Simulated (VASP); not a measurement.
Write the native input for VASP 6.6.1 that does the following.

```
Task                            : G0W0 quasiparticle levels
Functional                      : PBE
Potentials or basis             : VASP PAW PBE potentials, release 64 (Ti_sv_GW, O_GW)
Cutoff                          : 500 eV
k mesh                          : 4 × 4 × 6
Occupations                     : gaussian, width 0.01 eV
Spin                            : no spin polarisation
Dipole correction               : no
GW scheme                       : G0W0
GW iterations                   : 1
Cutoff of the response function : 113.3
Frequency points                : 96
Empty bands                     : 290
Further INCAR settings          : ALGO = EVGW0; EDIFF = 1e-08; NBANDS = 314
```

Crystal: TiO2.

```
Ti O
1.0
     4.59400    0.00000    0.00000
     0.00000    4.59400    0.00000
     0.00000    0.00000    2.95900
Ti O
2 4
Direct
  0.00000 0.00000 0.00000
  0.50000 0.50000 0.50000
  0.30480 0.30480 0.00000
  0.69520 0.69520 0.00000
  0.80480 0.19520 0.50000
  0.19520 0.80480 0.50000
```

One way to write it, as run:

POSCAR

```
TiO2
1.0
    4.5940000000      0.0000000000      0.0000000000
    0.0000000000      4.5940000000      0.0000000000
    0.0000000000      0.0000000000      2.9590000000
Ti O
2 4
Direct
    0.0000000000      0.0000000000      0.0000000000
    0.5000000000      0.5000000000      0.5000000000
    0.3048000000      0.3048000000      0.0000000000
    0.6952000000      0.6952000000      0.0000000000
    0.8048000000      0.1952000000      0.5000000000
    0.1952000000      0.8048000000      0.5000000000
```

INCAR.step1

```
SYSTEM = TiO2
PREC = Accurate ; ENCUT = 500
EDIFF = 1E-8 ; ISMEAR = 0
SIGMA = 0.01 ; LREAL = .FALSE.
LASPH = .TRUE. ; NELM = 80
ALGO = Normal ; LWAVE = .TRUE.
LCHARG = .FALSE. ; GGA = PE
```

INCAR.step2

```
SYSTEM = TiO2
PREC = Accurate ; ENCUT = 500
EDIFF = 1E-8 ; ISMEAR = 0
SIGMA = 0.01 ; LREAL = .FALSE.
LASPH = .TRUE. ; NELM = 1
ALGO = Exact ; LWAVE = .TRUE.
LCHARG = .FALSE. ; GGA = PE
NBANDS = 314 ; LOPTICS = .TRUE.
ISTART = 1
```

INCAR.step3

```
SYSTEM = TiO2
PREC = Accurate ; ENCUT = 500
EDIFF = 1E-8 ; ISMEAR = 0
SIGMA = 0.01 ; LREAL = .FALSE.
LASPH = .TRUE. ; ALGO = EVGW0
LWAVE = .FALSE. ; LCHARG = .FALSE.
GGA = PE ; NELMGW = 1
NBANDS = 314 ; ENCUTGW = 113.3
NOMEGA = 96 ; PRECFOCK = Fast
ISTART = 1 ; NBANDSGW = 32
OMEGAMAX = 20
```

KPOINTS

```
Automatic mesh
0
G
  4 4 6
  0 0 0
```

Potentials or basis: VASP PAW PBE potentials, release 64 (Ti_sv_GW, O_GW).

Command:

```console
$ cat potpaw_PBE.64/Ti_sv_GW/POTCAR potpaw_PBE.64/O_GW/POTCAR > POTCAR
$ cp INCAR.step1 INCAR
$ mpirun -np 1 vasp_std > vasp.out
$ cp INCAR.step2 INCAR
$ mpirun -np 1 vasp_std > vasp.out
$ cp INCAR.step3 INCAR
$ mpirun -np 1 vasp_std > vasp.out
```

Results of the run:

- Quasiparticle gap: 3.20 eV
- Least direct quasiparticle gap: 3.25 eV
- Band gap of the starting levels on the mesh: 1.88 eV
- Least direct gap of the starting levels on the mesh: 1.88 eV

Caveat: bands, screening cutoff and mesh are small and nothing is extrapolated, so the quasiparticle values aren't converged.

It took 2.2 h on 1 thread of Intel(R) Xeon(R) Platinum 8259CL CPU @ 2.50GHz (Skylake/Cascade Lake), with other jobs on the host, peak memory 1.5 GiB.
